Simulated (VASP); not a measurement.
# ZrSeS (an interface model) in VASP: single point with PBE+D4

Aim: the single point of ZrSeS (an interface model) with PBE+D4.

Program: VASP 6.6.1. These are calculated values, not measurements. Logs are shortened: lines on timing, memory, paths and dates and some standing lists are left out, and cuts for length are marked.

**1. The cell of the first run**

The cell holds layers of an interface, 6 atoms: a = 3.711 Å, b = 3.711 Å, c = 24.260 Å, α = 90.00°, β = 90.00°, γ = 120.00°.

**2. Single point, PBE+D4**

INCAR

```
SYSTEM = ZrSeS
PREC     = Accurate       ! precision mode
ENCUT    = 400            ! plane-wave cutoff, eV
EDIFF    = 1E-6           ! SCF threshold, eV
ISMEAR   = 0              ! smearing method
SIGMA    = 0.04           ! smearing width, eV
LREAL    = .False.        ! projectors in reciprocal space
LASPH    = .True.         ! aspherical terms in the spheres
NELM     = 120            ! most SCF steps
ALGO     = Normal         ! electronic algorithm
ISIF     = 2              ! what is computed and relaxed
LWAVE    = .False.        ! write WAVECAR
LCHARG   = .False.        ! write CHGCAR
LDIPOL   = .True.       
IDIPOL   = 3            
DIPOL    = 0.5 0.5 0.497
GGA      = PE             ! functional
IVDW     = 13             ! dispersion correction
NBANDS   = 33             ! bands
GGA_COMPAT= .False.      
NELMDL   = -8
```

KPOINTS

```
Automatic mesh
0
Gamma
  12 12 1
  0 0 0
```

POSCAR

```
ZrSeS
1.0
    3.7110028940      0.0000000000      0.0000000000
   -1.8555014470      3.2138227797      0.0000000000
    0.0000000000      0.0000000000     24.2600000000
S Zr Se
2 2 2
Direct
    0.3333333333      0.6666666667      0.3152041533
    0.6666666667      0.3333333333      0.4328940716
    0.0000000000      0.0000000000      0.3740033211
    0.0000000000      0.0000000000      0.6205650368
    0.3333333333      0.6666666667      0.5541872547
    0.6666666667      0.3333333333      0.6870703175
```

Potentials or basis: VASP PAW PBE potentials, release 64 (S, Zr_sv, Se).

On the command line:

```
$ cat potpaw_PBE.64/S/POTCAR potpaw_PBE.64/Zr_sv/POTCAR potpaw_PBE.64/Se/POTCAR > POTCAR
$ mpirun -np 1 vasp_std > vasp.out
```

OUTCAR:

```text
SYSTEM = ZrSeS
   PREC = Accurate
   ENCUT = 400
   EDIFF = 1E-6
   ISMEAR = 0
   LREAL = .False.
   LASPH = .True.
   NELM = 120
   ISIF = 2
   GGA = PE
   IVDW = 13
   NELMDL = -8

 ion  position               nearest neighbor table
   1  0.333  0.667  0.315-   3 2.57   3 2.57   3 2.57
   2  0.667  0.333  0.433-   3 2.58   3 2.58   3 2.58
   3  0.000  0.000  0.374-   1 2.57   1 2.57   1 2.57   2 2.58   2 2.58   2 2.58
   4  0.000  0.000  0.621-   5 2.68   5 2.68   5 2.68   6 2.68   6 2.68   6 2.68
   5  0.333  0.667  0.554-   4 2.68   4 2.68   4 2.68
   6  0.667  0.333  0.687-   4 2.68   4 2.68   4 2.68

  LATTYP: Found a hexagonal cell.
 ALAT       =     3.7110028940
 C/A-ratio  =     6.5373163786

  Lattice vectors:

 A1 = (   3.7110028940,   0.0000000000,   0.0000000000)
 A2 = (  -1.8555014470,   3.2138227797,   0.0000000000)
 A3 = (   0.0000000000,   0.0000000000,  24.2600000000)

Analysis of symmetry for initial positions (statically):
=====================================================================
 Subroutine PRICEL returns:
 Original cell was already a primitive cell.

 Routine SETGRP: Setting up the symmetry group for a
 hexagonal supercell.

 Subroutine GETGRP returns: Found  6 space group operations
 (whereof  6 operations were pure point group operations)
 out of a pool of 24 trial point group operations.

The static configuration has the point symmetry C_3v.

Analysis of symmetry for dynamics (positions and initial velocities):
=====================================================================
 Subroutine PRICEL returns:
 Original cell was already a primitive cell.

 Routine SETGRP: Setting up the symmetry group for a
 hexagonal supercell.

 Subroutine GETGRP returns: Found  6 space group operations
 (whereof  6 operations were pure point group operations)
 out of a pool of 24 trial point group operations.

The dynamic configuration has the point symmetry C_3v.

 Subroutine INISYM returns: Found  6 space group operations
 (whereof  6 operations are pure point group operations),
 and found     1 'primitive' translations

----------------------------------------------------------------------------------------

                                     Primitive cell

  volume of cell :     289.3370

  direct lattice vectors                    reciprocal lattice vectors
     3.711002894  0.000000000  0.000000000     0.269468936  0.155577963  0.000000000
    -1.855501447  3.213822780  0.000000000     0.000000000  0.311155925  0.000000000
     0.000000000  0.000000000 24.260000000     0.000000000  0.000000000  0.041220115

  length of vectors
     3.711002894  3.711002894 24.260000000     0.311155925  0.311155925  0.041220115

  position of ions in fractional coordinates (direct lattice)
     0.333333333  0.666666667  0.315204153
     0.666666667  0.333333333  0.432894072
     0.000000000  0.000000000  0.374003321
     0.000000000  0.000000000  0.620565037
     0.333333333  0.666666667  0.554187255
     0.666666667  0.333333333  0.687070318

  ion indices of the primitive-cell ions
   primitive index   ion index
                 1           1
                 2           2
                 3           3
                 4           4
                 5           5
                 6           6

----------------------------------------------------------------------------------------

 KPOINTS: Automatic mesh

Automatic generation of k-mesh.
 Grid dimensions read from file:
 generate k-points for:   12   12    1

 Generating k-lattice:

  Cartesian coordinates                     Fractional coordinates (reciprocal lattice)
     0.022455745  0.012964830  0.000000000     0.083333333 -0.000000000  0.000000000
     0.000000000  0.025929660  0.000000000     0.000000000  0.083333333  0.000000000
     0.000000000  0.000000000  0.041220115     0.000000000  0.000000000  1.000000000

  Length of vectors
     0.025929660  0.025929660  0.041220115

  Shift w.r.t. Gamma in fractional coordinates (k-lattice)
     0.000000000  0.000000000  0.000000000

 Subroutine IBZKPT returns following result:
 ===========================================

 Found     19 irreducible k-points:

 Following reciprocal coordinates:
            Coordinates               Weight
  0.000000  0.000000  0.000000      1.000000
  0.083333  0.000000  0.000000      6.000000
  0.166667  0.000000  0.000000      6.000000
  0.250000  0.000000  0.000000      6.000000
  0.333333  0.000000  0.000000      6.000000
  0.416667  0.000000  0.000000      6.000000
[... 11 lines left out ...]
  0.333333  0.250000  0.000000     12.000000
  0.333333  0.333333  0.000000      2.000000
   k-points           NKPTS =     19   k-points in BZ     NKDIM =     19   number of bands    NBANDS=     33
   number of dos      NEDOS =    301   number of ions     NIONS =      6
   total plane-waves  NPLWV =  92160
   dimension x,y,z NGX =    24 NGY =   24 NGZ =  160
   dimension x,y,z NGXF=    48 NGYF=   48 NGZF=  320
   ions per type =               2   2   2
   NGX,Y,Z   is equivalent  to a cutoff of  10.75, 10.75, 10.96 a.u.
   NGXF,Y,Z  is equivalent  to a cutoff of  21.50, 21.50, 21.93 a.u.
 SYSTEM =  ZrSeS
   PREC   = accura    normal or accurate (medium, high low for compatibility)
   ISTART =      0    job   : 0-new  1-cont  2-samecut
   ICHARG =      2    charge: 1-file 2-atom 10-const
   ISPIN  =      1    spin polarized calculation?
   LNONCOLLINEAR =      F non collinear calculations
   LSORBIT =      F    spin-orbit coupling
   LASPH  =      T    aspherical Exc in radial PAW
   ENCUT  =  400.0 eV  29.40 Ry    5.42 a.u.   6.05  6.05 39.56*2*pi/ulx,y,z
   NELM   =    120;   NELMIN=  2; NELMDL= -8     # of ELM steps
   EDIFF  = 0.1E-05   stopping-criterion for ELM
   LREAL  =      F    real-space projection
   EDIFFG = 0.1E-04   stopping-criterion for IOM
   NSW    =      0    number of steps for IOM
   IBRION =     -1    ionic relax: 0-MD 1-quasi-New 2-CG
   NFREE  =      0    steps in history (QN), initial steepest desc. (CG)
   ISIF   =      2    stress and relaxation
   ISYM   =      2    0-nonsym 1-usesym 2-fastsym
   POTIM  = 0.5000    time-step for ionic-motion
   TEBEG  =    0.0;   TEEND  =   0.0 temperature during run
   PSTRESS=    0.0 pullay stress
   NELECT =      48.0000    total number of electrons
   NUPDOWN=      -1.0000    fix difference up-down
   EMIN   =  10.00;   EMAX   =-10.00  energy-range for DOS
   EFERMI =   0.00;   METHOD = LEGACY
   ISMEAR =     0;   SIGMA  =   0.04  broadening in eV -4-tet -1-fermi 0-gaus
   EFERMI_NEDOS =   21; number of points for ismear=-14 and -15
   IALGO  =     38    algorithm
   IMIX   =      4    mixing-type and parameters
     AMIX     =   0.40;   BMIX     =  1.00
     AMIX_MAG =   1.60;   BMIX_MAG =  1.00
  volume/ion in A,a.u.               =      48.22       325.42
  Fermi-wavevector in a.u.,A,eV,Ry     =   0.899540  1.699884 11.009461  0.809173
  Thomas-Fermi vector in A             =   2.022387
   LORBIT       =      0    0 simple, 1 ext, 2 COOP (PROOUT), +10 PAW based schemes
   GGA     = PE    functional components
   LHFCALC =     F    Hartree Fock is set to
   AEXX    =    0.0000 exact exchange contribution
   IVDW    =    13    specifies the selected vdW correction
   LEPSILON=     F    determine dielectric tensor
   LRPA    =     F    only Hartree local field effects (RPA)
 non-spin polarized calculation
 Gauss-broadening in eV      SIGMA  =   0.04
  energy-cutoff  :      400.00
  volume of cell :      289.34
 maximum number of plane-waves:      5358
   NGX = 13   NGY = 13   NGZ = 79

 number of electron      47.9999994 magnetization

 dipolmoment           0.000000      0.000000      0.000379 electrons x Angstroem

 Free energy of the ion-electron system (eV)
  ---------------------------------------------------
  ext. energy  EPLUGINS =         0.00000000
  ---------------------------------------------------
  free energy    TOTEN  =       -40.95698885 eV

  energy without entropy =      -40.95698492  energy(sigma->0) =      -40.95698688

 E-fermi :  -0.1605     XC(G=0):  -5.1550

 val. band max:       -0.2507265288   @ k =   0.0000   0.0000   0.0000
 cond. band min:      -0.0670335460   @ k =   0.5000   0.0000   0.0000
 fundamental gap:      0.1836929828
 Fermi energy:        -0.1605151159

 k-point     1 :       0.0000    0.0000    0.0000
  band No.  band energies     occupation
      1     -50.1950      2.00000
      2     -49.6735      2.00000
      3     -28.2502      2.00000
      4     -28.1039      2.00000
      5     -28.1039      2.00000
      6     -27.7344      2.00000
[... 25 lines left out ...]
     32       3.9129      0.00000
     33       4.3251      0.00000

 k-point     2 :       0.0833    0.0000    0.0000
  band No.  band energies     occupation
      1     -50.1939      2.00000
      2     -49.6725      2.00000
      3     -28.2468      2.00000
      4     -28.1200      2.00000
      5     -28.1074      2.00000
      6     -27.7307      2.00000
[... 25 lines left out ...]
     32       3.7988      0.00000
     33       3.8544      0.00000

 k-point     3 :       0.1667    0.0000    0.0000
  band No.  band energies     occupation
      1     -50.1909      2.00000
      2     -49.6695      2.00000
      3     -28.2376      2.00000
      4     -28.1633      2.00000
      5     -28.1167      2.00000
      6     -27.7208      2.00000
[... 25 lines left out ...]
     32       3.4208      0.00000
     33       3.7712      0.00000

 k-point     4 :       0.2500    0.0000    0.0000
  band No.  band energies     occupation
      1     -50.1869      2.00000
      2     -49.6654      2.00000
      3     -28.2287      2.00000
      4     -28.2182      2.00000
      5     -28.1295      2.00000
      6     -27.7234      2.00000
[... 25 lines left out ...]
     32       3.7029      0.00000
     33       3.8010      0.00000

 k-point     5 :       0.3333    0.0000    0.0000
  band No.  band energies     occupation
      1     -50.1828      2.00000
      2     -49.6614      2.00000
      3     -28.2805      2.00000
      4     -28.2114      2.00000
      5     -28.1421      2.00000
      6     -27.7781      2.00000
[... 424 lines left out ...]
 k-point    17 :       0.2500    0.2500    0.0000
  band No.  band energies     occupation
      1     -50.1788      2.00000
      2     -49.6573      2.00000
      3     -28.2919      2.00000
      4     -28.2054      2.00000
      5     -28.1951      2.00000
      6     -27.7892      2.00000
[... 25 lines left out ...]
     32       3.6737      0.00000
     33       4.5802      0.00000

 k-point    18 :       0.3333    0.2500    0.0000
  band No.  band energies     occupation
      1     -50.1773      2.00000
      2     -49.6558      2.00000
      3     -28.2936      2.00000
      4     -28.2254      2.00000
      5     -28.1946      2.00000
      6     -27.7908      2.00000
[... 25 lines left out ...]
     32       3.9106      0.00000
     33       4.3629      0.00000

 k-point    19 :       0.3333    0.3333    0.0000
  band No.  band energies     occupation
      1     -50.1768      2.00000
      2     -49.6553      2.00000
      3     -28.2642      2.00000
      4     -28.2642      2.00000
      5     -28.1932      2.00000
      6     -27.7627      2.00000
[... 25 lines left out ...]
     32       3.9272      0.00000
     33       4.3516      0.00000

------------------------ aborting loop because EDIFF is reached ----------------------------------------

 vacuum level on the upper side and lower side of the slab       (xc-potential included)        -0.009        -0.064

  DFT-D4 for vdW energy calculation

  Edisp (eV):   -1.52212

  FORCE on cell =-STRESS in cart. coord.  units (eV):
  Direction    XX          YY          ZZ          XY          YZ          ZX
  --------------------------------------------------------------------------------------
  -------------------------------------------------------------------------------------
  Total      -0.25360    -0.25360     0.00633     0.00000     0.00000     0.00000
  in kB      -1.40427    -1.40427     0.03507     0.00000     0.00000     0.00000
  external pressure =       -0.92 kB  Pullay stress =        0.00 kB

 VOLUME and BASIS-vectors are now :
 -----------------------------------------------------------------------------
  energy-cutoff  :      400.00
  volume of cell :      289.34
      direct lattice vectors                 reciprocal lattice vectors
     3.711002894  0.000000000  0.000000000     0.269468936  0.155577963  0.000000000
    -1.855501447  3.213822780  0.000000000     0.000000000  0.311155925  0.000000000
     0.000000000  0.000000000 24.260000000     0.000000000  0.000000000  0.041220115

 POSITION                                       TOTAL-FORCE (eV/Angst)
 -----------------------------------------------------------------------------------
     -0.00000      2.14255      7.64685        -0.000000     -0.000000     -0.007682
      1.85550      1.07127     10.50201         0.000000     -0.000000      0.003144
      0.00000      0.00000      9.07332        -0.000000     -0.000000     -0.001751
      0.00000      0.00000     15.05491        -0.000000      0.000000      0.005009
     -0.00000      2.14255     13.44458         0.000000     -0.000000     -0.016597
      1.85550      1.07127     16.66833        -0.000000     -0.000000      0.017876
 -----------------------------------------------------------------------------------
    total drift:                               -0.000000     -0.000000      0.000275

  FREE ENERGIE OF THE ION-ELECTRON SYSTEM (eV)
  ---------------------------------------------------
  free  energy   TOTEN  =       -42.4791083303 eV

  energy  without entropy=      -42.4791043943  energy(sigma->0) =      -42.47910636

 vacuum level on the upper side and lower side of the slab         5.173         5.150
```

Run time: 3.8 min. Hardware: 1 thread of Intel Xeon 8481C, shared host; peak memory 0.36 GiB.

Results:

| Quantity | Value |
| --- | --- |
| Free energy | -42.4791 eV |
| Largest force | 0.018 eV/Å |
| Band gap on the k mesh | 0.18 eV (least direct gap 0.63 eV) |
| Dispersion energy per atom | -0.254 eV |

Forces on the atoms (eV/Å):
```
S    0.000  0.000 -0.008
S    0.000  0.000  0.003
Zr   0.000  0.000 -0.002
Zr   0.000  0.000  0.005
Se   0.000  0.000 -0.017
Se   0.000  0.000  0.018
```

Levels at points of the mesh, in eV from the valence-band top:
| k point | band 22 | band 23 | band 24 | band 25 | band 26 | band 27 |
| --- | --- | --- | --- | --- | --- | --- |
| (0.00, 0.00, 0.00) | -0.96 | 0.00 | 0.00 | 0.63 | 0.63 | 1.09 |
| (0.50, 0.00, 0.00) | -2.03 | -1.53 | -1.07 | 0.18 | 0.29 | 2.25 |

Caveat: semilocal functionals underestimate gaps, and a narrow one can read as zero.
